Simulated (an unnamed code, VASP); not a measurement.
## Two plane-wave programs on GaN

```
Ga N
1.0
    -0.00389    2.05407    2.12721
     2.08188    0.02327    2.10005
     2.11224    2.05728   -0.00709
Ga N
1 1
Direct
  0.00291 0.99364 0.99328
  0.49709 0.50636 0.50672
```

Change from the starting cell: all atoms moved at random, cell strained at random.

Alike in both runs: task single point; functional r2SCAN; k mesh 12 × 12 × 12; occupations gaussian, width 0.02 eV; no spin polarisation.

```csv
,VASP,unnamed code
version,VASP 6.6.1,unnamed code
potentials or method,"VASP PAW PBE potentials, release 64 (Ga_d, N_h), cutoff 910 eV","scalar-relativistic, plane waves, PAW"
valence electrons in the cell,18,18
```

VASP gave:

* gap on the k mesh at the Fermi level (eV): 1.09
* least direct gap on the mesh (eV): 3.59
* rms of the force components (eV/Å): 0.127

Task: What did the unnamed code give for the same quantities?

Result: gap on the k mesh at the Fermi level (eV): 1.11; least direct gap on the mesh (eV): 3.56; rms of the force components (eV/Å): 0.116.

VASP's potentials were made for PBE, not for r2SCAN. Atom by atom the forces differ by 0.011 eV/Å (rms over components).

Noted on VASP's run: the cutoff is under 1.25 times that of the potentials, so the pressure is a little rough.

How long it took:

|  | VASP | unnamed code |
| --- | --- | --- |
| wall time | not given | 98 s |
| run on | 1 core | 1 thread |
| processor | Intel Xeon 6975P-C (Granite Rapids) | not recorded |
| launch command | `mpirun -np 1 vasp_std > vasp.out` | `dft run input.yaml --threads 1 --pin off --max-ram 2560MiB --backend cpu --events-out ev --progress --plain --runs-dir out` |

Each time is that of a single run on a shared host, so it is rough. A run may also have computed things that aren't shown. The unnamed code was a development build. These times show the scale of the cost.
